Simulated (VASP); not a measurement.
# AlAs in VASP: notebook

Runs on AlAs. Level: r2SCAN. Tasks: single point.

Program: VASP 6.6.1. These are calculated values, not measurements. Logs are shortened: lines on timing, memory, paths and dates and some standing lists are left out, and cuts for length are marked.

### Step 1. The cell of the first run

It takes space group Cm (No. 8, monoclinic). The conventional cell has a = 6.933 Å, b = 4.003 Å, c = 4.003 Å, α = 90.00°, β = 125.26°, γ = 90.00°. Al (site symmetry m) has 4 As at 2.37 to 2.53 Å within 3.1 Å. Within 3.1 Å of As (site symmetry m) lie 4 Al at 2.37 to 2.53 Å.

### Step 2. Single point, r2SCAN

The input, POSCAR:

```
AlAs
1.0
    0.0000000000      2.8304000000      2.8304000000
    2.8304000000      0.0000000000      2.8304000000
    2.8304000000      2.8304000000      0.0000000000
Al As
1 1
Direct
    0.0000000000      0.0000000000      0.0000000000
    0.2500000000      0.2750000000      0.2500000000
```

The input, INCAR.step1:

```
PREC     = Accurate       # precision mode
ENCUT    = 550            # plane-wave cutoff, eV
ISMEAR   = -1             # smearing method
SIGMA    = 0.15           # smearing width, eV
LREAL    = False          # projectors in reciprocal space
LASPH    = True           # aspherical terms in the spheres
NELM     = 120            # most SCF steps
NBANDS   = 11             # bands
GGA      = PE             # functional
ALGO     = Normal         # electronic algorithm
EDIFF    = 1E-5           # SCF threshold, eV
LWAVE    = True           # write WAVECAR
LCHARG   = False          # write CHGCAR
GGA_COMPAT= False
```

The input, INCAR.step2:

```
PREC     = Accurate       # precision mode
ENCUT    = 550            # plane-wave cutoff, eV
EDIFF    = 1E-6           # SCF threshold, eV
ISMEAR   = -1             # smearing method
SIGMA    = 0.15           # smearing width, eV
LREAL    = False          # projectors in reciprocal space
LASPH    = True           # aspherical terms in the spheres
NELM     = 120            # most SCF steps
ALGO     = Normal         # electronic algorithm
ISIF     = 2              # what is computed and relaxed
LWAVE    = False          # write WAVECAR
LCHARG   = False          # write CHGCAR
METAGGA  = R2SCAN         # meta-GGA
LMIXTAU  = True         
NBANDS   = 11             # bands
ISTART   = 1            
GGA_COMPAT= False
```

The input, KPOINTS:

```
Automatic mesh
0
Gamma
  4 4 4
  0.5 0.5 0.5
```

Potentials or basis: VASP PAW PBE potentials, release 64 (Al, As).

Launch:

```bash
$ cat potpaw_PBE.64/Al/POTCAR potpaw_PBE.64/As/POTCAR > POTCAR
$ cp INCAR.step1 INCAR
$ mpirun -np 1 vasp_std > vasp.out
$ cp INCAR.step2 INCAR
$ mpirun -np 1 vasp_std > vasp.out
```

OUTCAR:

```text
PREC = Accurate
   ENCUT = 550
   EDIFF = 1E-6
   ISMEAR = -1
   LREAL = False
   LASPH = True
   NELM = 120
   ISIF = 2
   METAGGA = R2SCAN
   ISTART = 1

 ion  position               nearest neighbor table
   1  0.000  0.000  0.000-   2 2.37   2 2.45   2 2.45   2 2.53
   2  0.250  0.275  0.250-   1 2.37   1 2.45   1 2.45   1 2.53

  LATTYP: Found a face centered cubic cell.
 ALAT       =     5.6608000000

  Lattice vectors:

 A1 = (   0.0000000000,   2.8304000000,   2.8304000000)
 A2 = (   2.8304000000,   0.0000000000,   2.8304000000)
 A3 = (   2.8304000000,   2.8304000000,   0.0000000000)

Analysis of symmetry for initial positions (statically):
=====================================================================
 Subroutine PRICEL returns:
 Original cell was already a primitive cell.

 Routine SETGRP: Setting up the symmetry group for a
 face centered cubic supercell.

 Subroutine GETGRP returns: Found  2 space group operations
 (whereof  2 operations were pure point group operations)
 out of a pool of 48 trial point group operations.

The static configuration has the point symmetry C_1h.

Analysis of symmetry for dynamics (positions and initial velocities):
=====================================================================
 Subroutine PRICEL returns:
 Original cell was already a primitive cell.

 Routine SETGRP: Setting up the symmetry group for a
 face centered cubic supercell.

 Subroutine GETGRP returns: Found  2 space group operations
 (whereof  2 operations were pure point group operations)
 out of a pool of 48 trial point group operations.

The dynamic configuration has the point symmetry C_1h.

 Subroutine INISYM returns: Found  2 space group operations
 (whereof  2 operations are pure point group operations),
 and found     1 'primitive' translations

----------------------------------------------------------------------------------------

                                     Primitive cell

  volume of cell :      45.3496

  direct lattice vectors                    reciprocal lattice vectors
     0.000000000  2.830400000  2.830400000    -0.176653477  0.176653477  0.176653477
     2.830400000  0.000000000  2.830400000     0.176653477 -0.176653477  0.176653477
     2.830400000  2.830400000  0.000000000     0.176653477  0.176653477 -0.176653477

  length of vectors
     4.002790067  4.002790067  4.002790067     0.305972797  0.305972797  0.305972797

  position of ions in fractional coordinates (direct lattice)
     0.000000000  0.000000000  0.000000000
     0.250000000  0.275000000  0.250000000

  ion indices of the primitive-cell ions
   primitive index   ion index
                 1           1
                 2           2

----------------------------------------------------------------------------------------

 KPOINTS: Automatic mesh

Automatic generation of k-mesh.
 Grid dimensions read from file:
 generate k-points for:    4    4    4

 Generating k-lattice:

  Cartesian coordinates                     Fractional coordinates (reciprocal lattice)
    -0.044163369  0.044163369  0.044163369     0.250000000  0.000000000  0.000000000
     0.044163369 -0.044163369  0.044163369     0.000000000  0.250000000  0.000000000
     0.044163369  0.044163369 -0.044163369     0.000000000  0.000000000  0.250000000

  Length of vectors
     0.076493199  0.076493199  0.076493199

  Shift w.r.t. Gamma in fractional coordinates (k-lattice)
     0.500000000  0.500000000  0.500000000

 Subroutine IBZKPT returns following result:
 ===========================================

 Found     72 irreducible k-points:

 Following reciprocal coordinates:
            Coordinates               Weight
  0.125000  0.125000  0.125000      2.000000
  0.125000  0.000000  0.000000      4.000000
  0.000000  0.125000  0.000000      2.000000
  0.375000  0.125000  0.125000      4.000000
  0.125000  0.375000  0.125000      2.000000
  0.125000  0.000000 -0.250000      4.000000
[... 16 lines left out ...]
 -0.250000 -0.125000 -0.250000      2.000000
  0.000000  0.125000  0.250000      4.000000
 [... further k-points ...]
   k-points           NKPTS =     72   k-points in BZ     NKDIM =     72   number of bands    NBANDS=     11
   number of dos      NEDOS =    301   number of ions     NIONS =      2
   total plane-waves  NPLWV =  32768
   dimension x,y,z NGX =    32 NGY =   32 NGZ =   32
   dimension x,y,z NGXF=    64 NGYF=   64 NGZF=   64
   ions per type =               1   1
   NGX,Y,Z   is equivalent  to a cutoff of  13.29, 13.29, 13.29 a.u.
   NGXF,Y,Z  is equivalent  to a cutoff of  26.58, 26.58, 26.58 a.u.
 SYSTEM =  unknown system
   PREC   = accura    normal or accurate (medium, high low for compatibility)
   ISTART =      1    job   : 0-new  1-cont  2-samecut
   ICHARG =      0    charge: 1-file 2-atom 10-const
   ISPIN  =      1    spin polarized calculation?
   LNONCOLLINEAR =      F non collinear calculations
   LSORBIT =      F    spin-orbit coupling
   LASPH  =      T    aspherical Exc in radial PAW
   ENCUT  =  550.0 eV  40.42 Ry    6.36 a.u.   7.65  7.65  7.65*2*pi/ulx,y,z
   NELM   =    120;   NELMIN=  2; NELMDL=  0     # of ELM steps
   EDIFF  = 0.1E-05   stopping-criterion for ELM
   LREAL  =      F    real-space projection
   EDIFFG = 0.1E-04   stopping-criterion for IOM
   NSW    =      0    number of steps for IOM
   IBRION =     -1    ionic relax: 0-MD 1-quasi-New 2-CG
   NFREE  =      0    steps in history (QN), initial steepest desc. (CG)
   ISIF   =      2    stress and relaxation
   ISYM   =      2    0-nonsym 1-usesym 2-fastsym
   POTIM  = 0.5000    time-step for ionic-motion
   TEBEG  =    0.0;   TEEND  =   0.0 temperature during run
   PSTRESS=    0.0 pullay stress
   NELECT =       8.0000    total number of electrons
   NUPDOWN=      -1.0000    fix difference up-down
   EMIN   =  10.00;   EMAX   =-10.00  energy-range for DOS
   EFERMI =   0.00;   METHOD = LEGACY
   ISMEAR =    -1;   SIGMA  =   0.15  broadening in eV -4-tet -1-fermi 0-gaus
   EFERMI_NEDOS =   21; number of points for ismear=-14 and -15
   IALGO  =     38    algorithm
   IMIX   =      4    mixing-type and parameters
     AMIX     =   0.40;   BMIX     =  1.00
     AMIX_MAG =   1.60;   BMIX_MAG =  1.00
  volume/ion in A,a.u.               =      22.67       153.02
  Fermi-wavevector in a.u.,A,eV,Ry     =   0.918150  1.735052 11.469706  0.843000
  Thomas-Fermi vector in A             =   2.043199
   LORBIT       =      0    0 simple, 1 ext, 2 COOP (PROOUT), +10 PAW based schemes
   METAGGA = R2SCAN    functional components
   LHFCALC =     F    Hartree Fock is set to
   AEXX    =    0.0000 exact exchange contribution
   IVDW    =     0    specifies the selected vdW correction
   LEPSILON=     F    determine dielectric tensor
   LRPA    =     F    only Hartree local field effects (RPA)
 non-spin polarized calculation
  energy-cutoff  :      550.00
  volume of cell :       45.35
 maximum number of plane-waves:      1338
   NGX = 15   NGY = 15   NGZ = 15

 number of electron       8.0000000 magnetization

 Free energy of the ion-electron system (eV)
  ---------------------------------------------------
  ext. energy  EPLUGINS =         0.00000000
  ---------------------------------------------------
  free energy    TOTEN  =       -22.64684606 eV

  energy without entropy =      -22.64662065  energy(sigma->0) =      -22.64673335

 E-fermi :   4.7286     XC(G=0):  -9.4495

 val. band max:        3.7471766306   @ k =   0.0000   0.1250   0.0000
 cond. band min:       5.7993745591   @ k =  -0.3750  -0.3750   0.1250
 fundamental gap:      2.0521979285
 Fermi energy:         4.7286209693

 k-point     1 :       0.1250    0.1250    0.1250
  band No.  band energies     occupation
      1      -8.5052      2.00000
      2       2.4705      2.00000
      3       3.2470      1.99990
      4       3.5176      1.99938
      5       6.9796      0.00000
      6       8.5841      0.00000
      7       8.7433      0.00000
      8       8.8997      0.00000
      9      12.6548      0.00000
     10      12.6872      0.00000
     11      14.1384      0.00000

 k-point     2 :       0.1250    0.0000    0.0000
  band No.  band energies     occupation
      1      -8.5018      2.00000
      2       2.2530      2.00000
      3       3.2789      1.99987
      4       3.7352      1.99734
      5       7.0253      0.00000
      6       8.5143      0.00000
      7       8.7433      0.00000
      8       8.9415      0.00000
      9      12.5919      0.00000
     10      12.6144      0.00000
     11      14.1107      0.00000

 k-point     3 :       0.0000    0.1250    0.0000
  band No.  band energies     occupation
      1      -8.4984      2.00000
      2       2.0547      2.00000
      3       3.4902      1.99948
      4       3.7472      1.99712
      5       7.0715      0.00000
      6       8.5683      0.00000
      7       8.7147      0.00000
      8       8.8908      0.00000
      9      12.5298      0.00000
     10      12.5407      0.00000
     11      14.0962      0.00000

 k-point     4 :       0.3750    0.1250    0.1250
  band No.  band energies     occupation
      1      -7.7545      2.00000
      2      -0.2918      2.00000
      3       2.0653      2.00000
      4       2.9780      1.99998
      5       7.4713      0.00000
      6       8.8819      0.00000
      7       9.4210      0.00000
      8      10.6118      0.00000
      9      11.7323      0.00000
     10      14.3033      0.00000
     11      15.4518      0.00000

 k-point     5 :       0.1250    0.3750    0.1250
  band No.  band energies     occupation
      1      -7.7332      2.00000
      2      -0.4957      2.00000
      3       2.1150      2.00000
      4       3.1370      1.99995
      5       7.5832      0.00000
      6       9.0426      0.00000
      7       9.3274      0.00000
      8      10.5844      0.00000
      9      11.6453      0.00000
     10      14.2172      0.00000
     11      15.3692      0.00000
[... 211 lines left out ...]
 k-point    21 :      -0.1250   -0.2500   -0.2500
  band No.  band energies     occupation
      1      -8.1035      2.00000
      2       0.9238      2.00000
      3       2.5928      2.00000
      4       2.8325      1.99999
      5       7.3557      0.00000
      6       8.3939      0.00000
      7       9.7073      0.00000
      8       9.8805      0.00000
      9      11.9110      0.00000
     10      13.6831      0.00000
     11      15.0776      0.00000

 k-point    22 :       0.1250    0.2500    0.0000
  band No.  band energies     occupation
      1      -8.0892      2.00000
      2       0.6293      2.00000
      3       2.7877      2.00000
      4       2.9475      1.99999
      5       7.5650      0.00000
      6       8.2409      0.00000
      7       9.8011      0.00000
      8       9.9499      0.00000
      9      11.7191      0.00000
     10      13.4435      0.00000
     11      15.2154      0.00000

 k-point    23 :      -0.2500   -0.1250   -0.2500
  band No.  band energies     occupation
      1      -8.1062      2.00000
      2       0.9930      2.00000
      3       2.5614      2.00000
      4       2.7816      2.00000
      5       7.3956      0.00000
      6       8.4544      0.00000
      7       9.6787      0.00000
      8       9.6837      0.00000
      9      11.9994      0.00000
     10      13.7796      0.00000
     11      15.1463      0.00000

 k-point    24 :       0.0000    0.1250    0.2500
  band No.  band energies     occupation
      1      -8.0995      2.00000
      2       0.8486      2.00000
      3       2.5547      2.00000
      4       2.9379      1.99999
      5       7.4875      0.00000
      6       8.3710      0.00000
      7       9.6576      0.00000
      8       9.8214      0.00000
      9      11.8928      0.00000
     10      13.6566      0.00000
     11      15.2132      0.00000

 [... further k-points ...]

------------------------ aborting loop because EDIFF is reached ----------------------------------------

  FORCE on cell =-STRESS in cart. coord.  units (eV):
  Direction    XX          YY          ZZ          XY          YZ          ZX
  --------------------------------------------------------------------------------------
  -------------------------------------------------------------------------------------
  Total        0.2462695      0.3097171      0.2462695     -0.5655107     -0.5655109      0.1003868
  in kB        8.7005700     10.9421409      8.7005700    -19.9791943    -19.9792024      3.5466120
  external PRESSURE =       9.4477603 kB  Pullay stress =       0.0000000 kB

 VOLUME and BASIS-vectors are now :
 -----------------------------------------------------------------------------
  energy-cutoff  :      550.00
  volume of cell :       45.35
      direct lattice vectors                 reciprocal lattice vectors
     0.000000000  2.830400000  2.830400000    -0.176653477  0.176653477  0.176653477
     2.830400000  0.000000000  2.830400000     0.176653477 -0.176653477  0.176653477
     2.830400000  2.830400000  0.000000000     0.176653477  0.176653477 -0.176653477

 POSITION                                       TOTAL-FORCE (eV/Angst)
 -----------------------------------------------------------------------------------
      0.00000      0.00000      0.00000         0.679055     -0.139065      0.679055
      1.48596      1.41520      1.48596        -0.679055      0.139065     -0.679055
 -----------------------------------------------------------------------------------
    total drift:                               -0.001888      0.001393     -0.001888

  FREE ENERGIE OF THE ION-ELECTRON SYSTEM (eV)
  ---------------------------------------------------
  free  energy   TOTEN  =       -22.6468460585 eV

  energy  without entropy=      -22.6466206479  energy(sigma->0) =      -22.64673335
```

Wall time 72 s (1 thread of Intel Xeon Platinum 8375C at 2.90GHz (Ice Lake), shared host); peak memory 0.21 GiB.

What came out:

| Item | Value |
| --- | --- |
| Free energy | -22.6468 eV |
| Pressure | 0.9 GPa |
| Largest force | 0.970 eV/Å |
| Band gap on the k mesh | 2.05 eV (least direct gap 3.29 eV) |

Forces on the atoms (eV/Å):
```
Al   0.679 -0.139  0.679
As  -0.679  0.139 -0.679
```

Stress tensor (GPa, compression positive):
```
 0.87 -2.00  0.35
-2.00  1.09 -2.00
 0.35 -2.00  0.87
```

Levels at points of the mesh, in eV from the valence-band top:
```tsv
k point	band 1	band 2	band 3	band 4	band 5	band 6	band 7	band 8
(0.12, 0.12, 0.12)	-12.25	-1.28	-0.50	-0.23	3.23	4.84	5.00	5.15
```

Caveat: the PAW data sets were made with another functional, which shifts forces and pressure a little; a shifted mesh leaves out Γ, where band edges can lie. A k mesh can miss the band edges.

### Step 3. Single point, r2SCAN

POSCAR: that of step 2 with these lines changed.

```diff
@@ -9,2 +9,2 @@
     0.0000000000      0.0000000000      0.0000000000
-    0.2500000000      0.2750000000      0.2500000000
+    0.2500000000      0.2500000000      0.2500000000
```

The input, INCAR.step1:

```
SYSTEM = AlAs
  PREC = Accurate
  ENCUT = 550
  ISMEAR = -1
  SIGMA = 0.15
  LREAL = .False.
  LASPH = .True.
  NELM = 120
  ISYM = 0
  NBANDS = 11
  GGA = PE
  ALGO = Normal
  EDIFF = 1E-5
  LWAVE = .True.
  LCHARG = .False.
  GGA_COMPAT = .False.
```

The input, INCAR.step2:

```
SYSTEM = AlAs
  PREC = Accurate
  ENCUT = 550
  EDIFF = 1E-6
  ISMEAR = -1
  SIGMA = 0.15
  LREAL = .False.
  LASPH = .True.
  NELM = 120
  ALGO = Normal
  ISIF = 2
  LWAVE = .False.
  LCHARG = .False.
  METAGGA = R2SCAN
  LMIXTAU = .True.
  ISYM = 0
  NBANDS = 11
  ISTART = 1
  GGA_COMPAT = .False.
```

KPOINTS is that of step 2.

Potentials or basis: VASP PAW PBE potentials, release 64 (Al, As).

Launch:

```bash
$ cat potpaw_PBE.64/Al/POTCAR potpaw_PBE.64/As/POTCAR > POTCAR
$ cp INCAR.step1 INCAR
$ mpirun -np 1 vasp_std > vasp.out
$ cp INCAR.step2 INCAR
$ mpirun -np 1 vasp_std > vasp.out
```

Run time: 1.9 min. Hardware: 1 thread of Intel Xeon Platinum 8375C at 2.90GHz (Ice Lake), shared host; peak memory 0.23 GiB.

It converged, with:

```
Free energy            : -22.6949 eV
Pressure               : 0.7 GPa
Band gap on the k mesh : 2.42 eV (least direct gap 3.53 eV)
```

Levels at points of the mesh, in eV from the valence-band top:
| k point | band 2 | band 3 | band 4 | band 5 | band 6 | band 7 |
| --- | --- | --- | --- | --- | --- | --- |
| (0.12, 0.12, 0.12) | -1.22 | 0.00 | 0.00 | 3.53 | 5.17 | 5.17 |

Caveat: the PAW data sets were made with another functional, which shifts forces and pressure a little; a shifted mesh leaves out Γ, where band edges can lie. r2SCAN opens gaps a little over a GGA but as a rule still falls short of measured ones.
